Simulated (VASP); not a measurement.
# WC in VASP: further runs

Runs on WC. Level: PBE. Tasks: single point.

Program: VASP 6.6.1. These are calculated values, not measurements. Logs are shortened: lines on timing, memory, paths and dates and some standing lists are left out, and cuts for length are marked.

**1. The cell of the first run**

The cell holds a slab with vacuum, 16 atoms: a = 5.731 Å, b = 5.731 Å, c = 17.216 Å, α = 90.00°, β = 90.00°, γ = 120.00°.

**2. Single point, PBE**

INCAR

```
ALGO = Normal
EDIFF = 1E-6
ENCUT = 520
GGA = PE
ISIF = 2
ISMEAR = -1
LASPH = T
LCHARG = F
LREAL = Auto
LWAVE = F
NBANDS = 86
NELM = 60
PREC = Accurate
SIGMA = 0.15
```

KPOINTS

```
k-points
0
Gamma
  2 2 1
```

POSCAR

```
WC
1.0
    5.7308600000      0.0000000000      0.0000000000
   -2.8654300000      4.9630700000      0.0000000000
    0.0000000000      0.0000000000     17.2163950000
W C
8 8
Direct
    0.0000000000      0.0000000000      0.0580841692
    0.0155544819     -0.0044528890      0.2239551311
   -0.0000009086      0.4999929479      0.0580841692
    0.0059536584      0.4935453258      0.2238796217
    0.4999947652      0.0000000000      0.0580841692
    0.5166698703     -0.0012693756      0.2302921140
    0.4999938565      0.4999929479      0.0580841692
    0.4882869435      0.4935050281      0.2237750702
    0.3636947299      0.1627621613      0.1343893423
    0.3210427100      0.1237338986      0.2983261014
    0.3142294675      0.6554007902      0.1330998737
    0.3406639478      0.6590275777      0.2918090576
    0.8307313973      0.1566973668      0.1329314296
    0.8420518284      0.1670538598      0.2982564004
    0.8303598440      0.6743406803      0.1384552341
    0.8125107180      0.6532650154      0.2860471080
```

Potentials or basis: VASP PAW PBE potentials, release 64 (W_sv, C).

The run is started by

```bash
cat potpaw_PBE.64/W_sv/POTCAR potpaw_PBE.64/C/POTCAR > POTCAR
mpirun -np 1 vasp_std > vasp.out
```

OUTCAR:

```text
EDIFF = 1E-6
   ENCUT = 520
   GGA = PE
   ISIF = 2
   ISMEAR = -1
   LASPH = T
   LREAL = Auto
   NELM = 60
   PREC = Accurate

 ion  position               nearest neighbor table
   1  0.000  0.000  0.058-  13 2.07  15 2.13   9 2.24   2 2.86   3 2.87   7 2.87   5 2.87   5 2.87
                             3 2.87   7 2.87
   2  0.016  0.996  0.224-  10 1.99  16 2.02  14 2.14  15 2.17   9 2.32  13 2.33   8 2.78   4 2.85
                             1 2.86   6 2.86   6 2.87   4 2.88   8 2.95
   3  1.000  0.500  0.058-  11 2.02  13 2.14  15 2.20   4 2.86   1 2.87   7 2.87   5 2.87   5 2.87
                             7 2.87   1 2.87
   4  0.006  0.494  0.224-  12 2.03  16 2.06  14 2.07  11 2.19  13 2.29  15 2.30   8 2.76   6 2.82
                             2 2.85   3 2.86   2 2.88   6 2.91   8 2.97
   5  0.500  0.000  0.058-   9 1.98  13 2.09  11 2.14   7 2.87   1 2.87   3 2.87   3 2.87   1 2.87
                             7 2.87   6 2.97
   6  0.517  0.999  0.230-  10 1.99  12 1.99  14 1.99   9 2.28  13 2.29  11 2.39   8 2.82   4 2.82
                             2 2.86   2 2.87   4 2.91   8 2.92   5 2.97
   7  0.500  0.500  0.058-  11 2.13   9 2.14  15 2.15   8 2.85   1 2.87   5 2.87   3 2.87   3 2.87
                             5 2.87   1 2.87
   8  0.488  0.494  0.224-  16 1.93  12 1.95  10 2.24  15 2.25   9 2.26  11 2.28   4 2.76   2 2.78
                             6 2.82   7 2.85   6 2.92   2 2.95   4 2.97
   9  0.364  0.163  0.134-   5 1.98   7 2.14   1 2.24   8 2.26   6 2.28   2 2.32
  10  0.321  0.124  0.298-   6 1.99   2 1.99   8 2.24
  11  0.314  0.655  0.133-   3 2.02   7 2.13   5 2.14   4 2.19   8 2.28   6 2.39
  12  0.341  0.659  0.292-   8 1.95   6 1.99   4 2.03
  13  0.831  0.157  0.133-   1 2.07   5 2.09   3 2.14   6 2.29   4 2.29   2 2.33
  14  0.842  0.167  0.298-   6 1.99   4 2.07   2 2.14
  15  0.830  0.674  0.138-   1 2.13   7 2.15   2 2.17   3 2.20   8 2.25   4 2.30
  16  0.813  0.653  0.286-   8 1.93   2 2.02   4 2.06

  LATTYP: Found a hexagonal cell.
 ALAT       =     5.7308600000
 C/A-ratio  =     3.0041555718

  Lattice vectors:

 A1 = (   5.7308600000,   0.0000000000,   0.0000000000)
 A2 = (  -2.8654300000,   4.9630700000,   0.0000000000)
 A3 = (   0.0000000000,   0.0000000000,  17.2163950000)

Analysis of symmetry for initial positions (statically):
=====================================================================
 Subroutine PRICEL returns:
 Original cell was already a primitive cell.

 Routine SETGRP: Setting up the symmetry group for a
 hexagonal supercell.

 Subroutine GETGRP returns: Found  1 space group operations
 (whereof  1 operations were pure point group operations)
 out of a pool of 24 trial point group operations.

The static configuration has the point symmetry C_1 .

Analysis of symmetry for dynamics (positions and initial velocities):
=====================================================================
 Subroutine PRICEL returns:
 Original cell was already a primitive cell.

 Routine SETGRP: Setting up the symmetry group for a
 hexagonal supercell.

 Subroutine GETGRP returns: Found  1 space group operations
 (whereof  1 operations were pure point group operations)
 out of a pool of 24 trial point group operations.

The dynamic configuration has the point symmetry C_1 .

 Subroutine INISYM returns: Found  1 space group operations
 (whereof  1 operations are pure point group operations),
 and found     1 'primitive' translations

----------------------------------------------------------------------------------------

                                     Primitive cell

  volume of cell :     489.6801

  direct lattice vectors                    reciprocal lattice vectors
     5.730860000  0.000000000  0.000000000     0.174493880  0.100744096  0.000000000
    -2.865430000  4.963070000  0.000000000     0.000000000  0.201488192  0.000000000
     0.000000000  0.000000000 17.216395000     0.000000000  0.000000000  0.058084169

  length of vectors
     5.730860000  5.730859701 17.216395000     0.201488181  0.201488192  0.058084169

  position of ions in fractional coordinates (direct lattice)
     0.000000000  0.000000000  0.058084169
     0.015554482  0.995547111  0.223955131
     0.999999091  0.499992948  0.058084169
     0.005953658  0.493545326  0.223879622
     0.499994765  0.000000000  0.058084169
     0.516669870  0.998730624  0.230292114
[... 8 lines left out ...]
     0.830359844  0.674340680  0.138455234
     0.812510718  0.653265015  0.286047108

  ion indices of the primitive-cell ions
   primitive index   ion index
                 1           1
                 2           2
                 3           3
                 4           4
                 5           5
                 6           6
[... 8 lines left out ...]
                15          15
                16          16

----------------------------------------------------------------------------------------

 KPOINTS: k-points

Automatic generation of k-mesh.
 Grid dimensions read from file:
 generate k-points for:    2    2    1

 Generating k-lattice:

  Cartesian coordinates                     Fractional coordinates (reciprocal lattice)
     0.087246940  0.050372048  0.000000000     0.500000000  0.000000000  0.000000000
     0.000000000  0.100744096  0.000000000     0.000000000  0.500000000  0.000000000
     0.000000000  0.000000000  0.058084169     0.000000000  0.000000000  1.000000000

  Length of vectors
     0.100744091  0.100744096  0.058084169

  Shift w.r.t. Gamma in fractional coordinates (k-lattice)
     0.000000000  0.000000000  0.000000000

 Subroutine IBZKPT returns following result:
 ===========================================

 Found      4 irreducible k-points:

 Following reciprocal coordinates:
            Coordinates               Weight
  0.000000  0.000000  0.000000      1.000000
  0.500000 -0.000000  0.000000      1.000000
  0.000000  0.500000  0.000000      1.000000
  0.500000  0.500000  0.000000      1.000000
   k-points           NKPTS =      4   k-points in BZ     NKDIM =      4   number of bands    NBANDS=     86
   number of dos      NEDOS =    301   number of ions     NIONS =     16
   total plane-waves  NPLWV = 294912
   dimension x,y,z NGX =    48 NGY =   48 NGZ =  128
   dimension x,y,z NGXF=    96 NGYF=   96 NGZF=  256
   ions per type =               8   8
   NGX,Y,Z   is equivalent  to a cutoff of  13.92, 13.92, 12.36 a.u.
   NGXF,Y,Z  is equivalent  to a cutoff of  27.85, 27.85, 24.72 a.u.
 SYSTEM =  unknown system
   PREC   = accura    normal or accurate (medium, high low for compatibility)
   ISTART =      0    job   : 0-new  1-cont  2-samecut
   ICHARG =      2    charge: 1-file 2-atom 10-const
   ISPIN  =      1    spin polarized calculation?
   LNONCOLLINEAR =      F non collinear calculations
   LSORBIT =      F    spin-orbit coupling
   LASPH  =      T    aspherical Exc in radial PAW
   ENCUT  =  520.0 eV  38.22 Ry    6.18 a.u.  10.66 10.66 32.01*2*pi/ulx,y,z
   NELM   =     60;   NELMIN=  2; NELMDL= -5     # of ELM steps
   EDIFF  = 0.1E-05   stopping-criterion for ELM
   LREAL  =      T    real-space projection
   EDIFFG = 0.1E-04   stopping-criterion for IOM
   NSW    =      0    number of steps for IOM
   IBRION =     -1    ionic relax: 0-MD 1-quasi-New 2-CG
   NFREE  =      0    steps in history (QN), initial steepest desc. (CG)
   ISIF   =      2    stress and relaxation
   ISYM   =      2    0-nonsym 1-usesym 2-fastsym
   POTIM  = 0.5000    time-step for ionic-motion
   TEBEG  =    0.0;   TEEND  =   0.0 temperature during run
   PSTRESS=    0.0 pullay stress
   NELECT =     144.0000    total number of electrons
   NUPDOWN=      -1.0000    fix difference up-down
   EMIN   =  10.00;   EMAX   =-10.00  energy-range for DOS
   EFERMI =   0.00;   METHOD = LEGACY
   ISMEAR =    -1;   SIGMA  =   0.15  broadening in eV -4-tet -1-fermi 0-gaus
   EFERMI_NEDOS =   21; number of points for ismear=-14 and -15
   IALGO  =     38    algorithm
   IMIX   =      4    mixing-type and parameters
     AMIX     =   0.40;   BMIX     =  1.00
     AMIX_MAG =   1.60;   BMIX_MAG =  1.00
  volume/ion in A,a.u.               =      30.61       206.53
  Fermi-wavevector in a.u.,A,eV,Ry     =   1.088658  2.057266 16.125306  1.185177
  Thomas-Fermi vector in A             =   2.224844
   LORBIT       =      0    0 simple, 1 ext, 2 COOP (PROOUT), +10 PAW based schemes
   GGA     = PE    functional components
   LHFCALC =     F    Hartree Fock is set to
   AEXX    =    0.0000 exact exchange contribution
   IVDW    =     0    specifies the selected vdW correction
   LEPSILON=     F    determine dielectric tensor
   LRPA    =     F    only Hartree local field effects (RPA)
 non-spin polarized calculation
  energy-cutoff  :      520.00
  volume of cell :      489.68
 maximum number of plane-waves:     13241
 NGX is ok and might be reduce to    48

 number of electron     143.9999992 magnetization

 Free energy of the ion-electron system (eV)
  ---------------------------------------------------
  ext. energy  EPLUGINS =         0.00000000
  ---------------------------------------------------
  free energy    TOTEN  =      -161.61278114 eV

  energy without entropy =     -161.13270428  energy(sigma->0) =     -161.37274271

 E-fermi :   0.2246     XC(G=0):  -5.7897

 val. band max:        0.1724884494   @ k =   0.5000  -0.0000   0.0000
 cond. band min:       0.3429263292   @ k =   0.5000   0.5000   0.0000
 fundamental gap:      0.1704378798
 Fermi energy:         0.2246419795

 k-point     1 :       0.0000    0.0000    0.0000
  band No.  band energies     occupation
      1     -73.7925      2.00000
      2     -73.7356      2.00000
      3     -73.7187      2.00000
      4     -73.7074      2.00000
      5     -73.5328      2.00000
      6     -73.4607      2.00000
[... 76 lines left out ...]
     83       3.0079      0.00000
     84       3.5918      0.00000

 k-point     2 :       0.5000   -0.0000    0.0000
  band No.  band energies     occupation
      1     -73.7699      2.00000
      2     -73.7415      2.00000
      3     -73.7356      2.00000
      4     -73.7074      2.00000
      5     -73.5183      2.00000
      6     -73.4628      2.00000
[... 76 lines left out ...]
     83       2.1997      0.00000
     84       2.4569      0.00000

 k-point     3 :       0.0000    0.5000    0.0000
  band No.  band energies     occupation
      1     -73.7611      2.00000
      2     -73.7605      2.00000
      3     -73.7172      2.00000
      4     -73.7155      2.00000
      5     -73.5178      2.00000
      6     -73.4656      2.00000
[... 76 lines left out ...]
     83       2.2502      0.00000
     84       2.3742      0.00000

 k-point     4 :       0.5000    0.5000    0.0000
  band No.  band energies     occupation
      1     -73.7608      2.00000
      2     -73.7607      2.00000
      3     -73.7170      2.00000
      4     -73.7158      2.00000
      5     -73.5188      2.00000
      6     -73.4587      2.00000
[... 76 lines left out ...]
     83       2.3681      0.00000
     84       2.4153      0.00000
 [bands above 84 left out]

------------------------ aborting loop because EDIFF is reached ----------------------------------------

  FORCE on cell =-STRESS in cart. coord.  units (eV):
  Direction    XX          YY          ZZ          XY          YZ          ZX
  --------------------------------------------------------------------------------------
  -------------------------------------------------------------------------------------
  Total       18.1525143     16.0249362      1.0620674     -0.1632773      3.3633385     -1.4929210
  in kB       59.3929574     52.4317645      3.4749635     -0.5342247     11.0044600     -4.8846675
  external PRESSURE =      38.4332285 kB  Pullay stress =       0.0000000 kB

 VOLUME and BASIS-vectors are now :
 -----------------------------------------------------------------------------
  energy-cutoff  :      520.00
  volume of cell :      489.68
      direct lattice vectors                 reciprocal lattice vectors
     5.730860000  0.000000000  0.000000000     0.174493880  0.100744096  0.000000000
    -2.865430000  4.963070000  0.000000000     0.000000000  0.201488192  0.000000000
     0.000000000  0.000000000 17.216395000     0.000000000  0.000000000  0.058084169

 POSITION                                       TOTAL-FORCE (eV/Angst)
 -----------------------------------------------------------------------------------
      0.00000      0.00000      1.00000         0.480936     -0.297671     -0.217581
     -2.76353      4.94097      3.85570        -1.865564      0.253364      1.676287
      4.29816      2.48150      1.00000        -0.573955     -0.205014     -0.551695
     -1.38010      2.44950      3.85440        -1.169825     -0.082226      1.648171
      2.86540      0.00000      1.00000         0.729543     -0.601695     -0.619104
      0.09917      4.95677      3.96480        -0.848444     -0.100946     -0.707794
[... 8 lines left out ...]
      2.82640      3.34680      2.38370         0.649985     -0.652039     -1.207182
      2.78450      3.24220      4.92470         1.289290      0.103414      0.803672
 -----------------------------------------------------------------------------------
    total drift:                               -0.000284     -0.009142     -0.006194

  FREE ENERGIE OF THE ION-ELECTRON SYSTEM (eV)
  ---------------------------------------------------
  free  energy   TOTEN  =      -161.6127811422 eV

  energy  without entropy=     -161.1327042774  energy(sigma->0) =     -161.37274271
```

Run time: 5.2 min. Hardware: 1 thread of Intel Xeon 6975P-C (Granite Rapids), shared host; peak memory 0.63 GiB.

What came out:

```
Free energy            : -161.6128 eV
Largest force          : 2.709 eV/Å
Band gap on the k mesh : zero (bands 72 and 73 overlap by 0.52 eV)
```

Forces on the atoms (eV/Å):
```
W    0.481 -0.298 -0.218
W   -1.866  0.253  1.676
W   -0.574 -0.205 -0.552
W   -1.170 -0.082  1.648
W    0.730 -0.602 -0.619
W   -0.848 -0.101 -0.708
W    0.192 -0.200 -0.028
W    2.231 -1.182  0.291
C   -2.620  0.465  0.510
C   -0.173  1.432 -1.248
C    1.505  0.635  0.278
C   -0.856 -0.246  0.429
C    0.432  0.748  0.591
C    0.596 -0.068 -1.648
C    0.650 -0.652 -1.207
C    1.289  0.103  0.804
```

Levels at points of the mesh, in eV from the Fermi level:
```
           k point  band 69  band 70  band 71  band 72  band 73  band 74  band 75  band 76  band 77  band 78
(0.00, 0.00, 0.00)     0.12     0.20     0.25     0.31     0.43     0.96     1.21     1.46     1.61     2.09
(0.50, 0.00, 0.00)    -1.27    -1.17    -0.69    -0.46    -0.05     0.22     1.04     1.11     1.35     1.49
(0.00, 0.50, 0.00)    -1.22    -1.02    -0.71    -0.41    -0.21    -0.10     1.05     1.13     1.38     1.48
(0.50, 0.50, 0.00)    -1.24    -1.15    -0.71    -0.53    -0.18     0.12     1.03     1.07     1.36     1.51
```

Caveat: the k points lie up to 0.63 Å⁻¹ apart, too coarse for converged energies and pressures of a metal; there is no dipole correction, which matters where the two faces differ; spin-orbit coupling is left out, which moves the levels of the heavy elements.

**3. Single point, PBE**

INCAR

```
ALGO     = Normal         # electronic algorithm
EDIFF    = 1E-7           # SCF threshold, eV
ENCUT    = 520            # plane-wave cutoff, eV
GGA      = PE             # functional
ISIF     = 2              # what is computed and relaxed
ISMEAR   = -1             # smearing method
LASPH    = True           # aspherical terms in the spheres
LCHARG   = True           # write CHGCAR
LELF     = True           # ELF
LREAL    = Auto         
LVHAR    = True         
LWAVE    = False          # write WAVECAR
NBANDS   = 86             # bands
NELM     = 100            # most SCF steps
PREC     = Accurate       # precision mode
SIGMA    = 0.15           # smearing width, eV
```

KPOINTS is that of step 2.

POSCAR

```
WC
1.0
    5.7308600000      0.0000000000      0.0000000000
   -2.8654300000      4.9630700000      0.0000000000
    0.0000000000      0.0000000000     17.2163950000
W C
8 8
Direct
    0.0000000000      0.0000000000      0.0580841692
    0.0136580960      0.0233726302      0.2295312114
   -0.0000009086      0.4999929479      0.0580841692
    0.0359682085      0.4996907156      0.2288806687
    0.4999947652      0.0000000000      0.0580841692
    0.5268330491      0.0084826529      0.2242978277
    0.4999938565      0.4999929479      0.0580841692
    0.5456415360      0.5165351285      0.2332369814
    0.3469471466      0.1985061665      0.1328733454
    0.3707396638      0.1919980980      0.2906415658
    0.3302427487      0.6538896288      0.1322460364
    0.4152093266      0.7594694413      0.3008876132
    0.8420821698      0.1783170497      0.1460991108
    0.8227494252      0.1143848465      0.3054588373
    0.8500178537      0.6850397032      0.1323041206
    0.8966561110      0.6580201367      0.2966068100
```

Potentials or basis: VASP PAW PBE potentials, release 64 (W_sv, C).

The run is started by

```bash
cat potpaw_PBE.64/W_sv/POTCAR potpaw_PBE.64/C/POTCAR > POTCAR
mpirun -np 1 vasp_std > vasp.out
```

It took 7.4 min on 1 thread of Intel Xeon 6975P-C (Granite Rapids), shared host; peak memory 0.64 GiB.

The run converged. Its results:

* Free energy: -159.2771 eV
* Largest force: 5.586 eV/Å
* Band gap on the k mesh: zero (bands 72 and 73 overlap by 0.55 eV)

Forces in eV/Å, atoms in the order of the input:
```
W    0.140  0.900  0.495
W    4.516 -2.229  0.393
W    0.332 -0.141  0.703
W    0.014  0.938  0.190
W    0.076  0.613  0.615
W   -2.905  2.679 -1.199
W    0.585  1.089 -0.556
W   -1.514  0.849 -0.901
C    0.369 -2.054  0.557
C   -0.604 -0.963  0.804
C    0.073  1.497  0.921
C    0.691 -5.414  1.191
C    0.634 -0.125 -3.630
C    0.217  2.139 -0.890
C   -0.092 -0.912  1.186
C   -2.530  1.132  0.120
```

Levels at points of the mesh, in eV from the Fermi level:
| k point | band 70 | band 71 | band 72 | band 73 | band 74 | band 75 | band 76 | band 77 |
| --- | --- | --- | --- | --- | --- | --- | --- | --- |
| (0.00, 0.00, 0.00) | 0.19 | 0.22 | 0.33 | 0.53 | 0.83 | 1.08 | 1.34 | 1.68 |
| (0.50, 0.00, 0.00) | -0.98 | -0.84 | -0.50 | -0.12 | 0.13 | 1.01 | 1.12 | 1.36 |
| (0.00, 0.50, 0.00) | -1.12 | -0.71 | -0.64 | -0.18 | 0.11 | 0.93 | 1.01 | 1.26 |
| (0.50, 0.50, 0.00) | -0.80 | -0.66 | -0.41 | -0.22 | 0.03 | 0.67 | 1.07 | 1.20 |

Caveat: the k points lie up to 0.63 Å⁻¹ apart, too coarse for converged energies and pressures of a metal; the atoms stand as in a frame of molecular dynamics; there is no dipole correction, which matters where the two faces differ; spin-orbit coupling is left out, which moves the levels of the heavy elements.

The gap in the log of VASP goes by the Fermi energy; the results here count the filled bands.